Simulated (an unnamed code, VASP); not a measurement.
**Ta2N in VASP and in the unnamed code**

```
CELL_PARAMETERS angstrom
5.21186 0.00000 0.00000
-2.60593 4.51361 0.00000
0.00000 0.00000 5.15193
ATOMIC_POSITIONS crystal
Ta 0.64355 0.64355 0.75285
Ta 0.00000 0.35645 0.75285
Ta 0.35645 0.00000 0.75285
Ta 0.35645 0.35645 0.24715
Ta 0.00000 0.64355 0.24715
Ta 0.64355 0.00000 0.24715
N 0.66667 0.33333 0.50000
N 0.33333 0.66667 0.50000
N 0.00000 0.00000 0.00000
```

Alike in both runs: task single point; functional PBE; k mesh 9 × 9 × 8; occupations gaussian, width 0.15 eV; no spin polarisation.

|  | VASP | unnamed code |
| --- | --- | --- |
| version | VASP 6.6.1 | unnamed code |
| potentials or method | VASP PAW PBE potentials, release 64 (Ta_pv, N) | scalar-relativistic, plane waves, PAW |
| plane-wave cutoff (eV) | 520 | 520 |
| valence electrons in the cell | 81 | 93 |

The unnamed code gave:

* gap on the k mesh at the Fermi level (eV): none
* pressure (GPa): 3.7
* traceless stress, the component that is largest in VASP (GPa): -9.51
* rms of the force components (eV/Å): 1.454

Question: Estimate VASP's values.

Answer: gap on the k mesh at the Fermi level (eV): none; pressure (GPa): 4.2; traceless stress, the component that is largest in VASP (GPa): -9.51; rms of the force components (eV/Å): 1.458.

Atom by atom the forces differ by 0.013 eV/Å (rms over components). A gap of «none» marks a metal or a gap that the smearing closes. VASP's potentials hold 81 valence electrons a cell and the unnamed code's 93, so a difference there can come from the potentials and not from the codes.

Neither program's run includes spin-orbit coupling.

How long it took:

|  | VASP | unnamed code |
| --- | --- | --- |
| wall time | not given | 8.3 s |
| run on | 1 core | 4 threads |
| processor | AMD EPYC 7R13 | AMD EPYC 7B13 (Zen 3) |
| launch command | `mpirun -np 1 vasp_std > vasp.out` | `dft run input.yaml --threads 4 --pin off --max-ram 8192MiB --backend cpu --events-out ev --progress --plain --runs-dir out` |

Each run was timed once on a host shared with other jobs, which can slow it. A time includes anything else that the run computed. The unnamed code was a development build. These times show the scale of the cost.
